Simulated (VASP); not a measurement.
Crystal: SiSbSe.

```
Si Sb Se
1.0
     5.20829    0.00000    0.00000
    -2.60414    4.51051    0.00000
     0.00000    0.00000    7.63091
Si Sb Se
2 2 2
Direct
  0.33333 0.66667 0.00000
  0.66667 0.33333 0.00000
  0.00000 0.00000 0.50000
  0.00000 0.00000 0.00000
  0.66667 0.33333 0.50000
  0.33333 0.66667 0.50000
```

The cell was generated, and may not be a known phase.

* Program: VASP 6.6.1
* Task: relaxation of cell and atoms
* Functional: PBE
* Potentials or basis: VASP PAW PBE potentials, release 64 (Si, Sb, Se)
* Cutoff: 500 eV
* k mesh: 4 × 4 × 2
* Occupations: gaussian, width 0.2 eV
* Spin: no spin polarisation

At the start: pressure -4.9 GPa; volume 29.88 Å³/atom.

Where does the relaxation end?

Over 9 steps the energy falls by 252.3 meV/atom and the volume is 23.13 Å³/atom (-22.6 %); space group P6/mmm (No. 191, to 0.1 Å) before and after.

Step by step:
| step | energy change (eV) | largest force (eV/Å) | pressure (GPa) | volume (Å³) |
| --- | --- | --- | --- | --- |
| 1 | 0.0000 | 0.0000 | -4.95 | 179.27 |
| 2 | -0.5461 | 0.0000 | -0.26 | 156.34 |
| 3 | -0.5904 | 0.0000 | 1.74 | 150.15 |
| 4 | -0.9500 | 0.0000 | 2.34 | 143.49 |
| 5 | -1.1684 | 0.0000 | 8.29 | 123.51 |
| 6 | -1.3259 | 0.0000 | 4.60 | 132.63 |
| 7 | -1.3375 | 0.0000 | 5.17 | 130.84 |
| 8 | -1.5007 | 0.0000 | 1.28 | 136.33 |
| 9 | -1.5139 | 0.0000 | -0.14 | 138.76 |

Final structure:
```yaml
crystal:
  lattice:
    - [5.11643, 0.00000, 0.00000]
    - [-2.55822, 4.43096, 0.00000]
    - [0.00000, 0.00000, 6.12069]
  atoms:
    - { symbol: Si, position: [0.33333, 0.66667, 0.00000] }
    - { symbol: Si, position: [0.66667, 0.33333, 0.00000] }
    - { symbol: Sb, position: [0.00000, 0.00000, 0.50000] }
    - { symbol: Sb, position: [0.00000, 0.00000, 0.00000] }
    - { symbol: Se, position: [0.66667, 0.33333, 0.50000] }
    - { symbol: Se, position: [0.33333, 0.66667, 0.50000] }
```

Caveat: the k points lie up to 0.51 Å⁻¹ apart in the final cell, too coarse for converged energies and pressures of a metal; the volume moved by over 15 % at a fixed basis, so the end points are rough.

The PBE cell relaxation behind this (6 atoms in its input) needed 3.6 min (wall time) on one MPI rank of Intel Xeon 8481C. Launch command: `mpirun -np 1 vasp_std > vasp.out`. The host was shared with other jobs.
